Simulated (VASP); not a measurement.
**B3N2Cl: single point with PBE**

Crystal: B3N2Cl.

```
B N Cl
1.0
     2.40688    0.00000    0.00000
     0.00000    2.40688    0.00000
     0.00000    0.00000   11.53610
B N Cl
3 2 1
Direct
  0.50000 0.50000 0.34965
  0.50000 0.50000 0.50000
  0.50000 0.50000 0.65035
  0.00000 0.00000 0.33201
  0.00000 0.00000 0.66799
  0.00000 0.00000 0.00000
```

The cell was generated, and may not be a known phase.

| Property | Result |
| --- | --- |
| Program | VASP 6.6.1 |
| Task | single point |
| Functional | PBE |
| Potentials or basis | VASP PAW PBE potentials, release 64 (B, N, Cl) |
| Cutoff | 520 eV |
| k mesh | 8 × 8 × 2 |
| Occupations | gaussian, width 0.1 eV |
| Spin | collinear spin, ferromagnetic start |
| Starting moments | [0.0, 0.0, 0.0, 1.0, 1.0, 0.0] μB |

* Pressure: -0.6 GPa
* Largest force: 0.345 eV/Å
* Band gap on the k mesh: zero (filled and empty bands overlap)
* Net moment: -0.01 μB per cell
* Valence electrons inside the program's atomic spheres: B 1.71, 1.69 (each value once); N 3.72; Cl 4.97

Forces in eV/Å, atoms in the order of the input:
```
B    0.000  0.000  0.160
B    0.000  0.000  0.000
B    0.000  0.000 -0.160
N    0.000  0.000 -0.345
N    0.000  0.000  0.345
Cl   0.000  0.000  0.000
```

Stress tensor (GPa, compression positive):
```
-2.08  0.00  0.00
 0.00 -2.08  0.00
 0.00  0.00  2.36
```

Levels at points of the mesh, in eV from the Fermi level:
Spin up:
```
           k point  band 11  band 12  band 13  band 14  band 15  band 16
(0.00, 0.00, 0.00)    -1.76     1.23     1.24     1.24     5.40     6.69
(0.50, 0.00, 0.00)    -1.95     0.68     0.69     0.96     2.69     6.10
(0.50, 0.50, 0.00)    -3.04    -1.01    -0.47    -0.07    -0.03    -0.03
(0.00, 0.00, 0.50)    -1.66     1.09     1.24     1.24     5.60     6.32
(0.50, 0.00, 0.50)    -2.00     0.68     0.69     0.98     2.69     5.84
(0.50, 0.50, 0.50)    -3.04    -1.02    -0.43    -0.09    -0.03    -0.03
```
Spin down:
```csv
k point,band 11,band 12,band 13,band 14,band 15,band 16
"(0.00, 0.00, 0.00)",-1.76,1.22,1.23,1.23,5.40,6.69
"(0.50, 0.00, 0.00)",-1.95,0.68,0.69,0.96,2.68,6.11
"(0.50, 0.50, 0.00)",-3.04,-1.01,-0.47,-0.07,-0.02,-0.02
"(0.00, 0.00, 0.50)",-1.66,1.09,1.23,1.23,5.60,6.32
"(0.50, 0.00, 0.50)",-2.01,0.68,0.69,0.98,2.68,5.84
"(0.50, 0.50, 0.50)",-3.04,-1.03,-0.44,-0.10,-0.02,-0.02
```

Wall time 3 min on 1 thread of Intel(R) Xeon(R) 6975P-C (Granite Rapids) (shared host), peak memory 0.23 GiB.

Caveat: this functional lacks dispersion, which binds layers or chains, so the pressure and a relaxed spacing across them are unreliable.
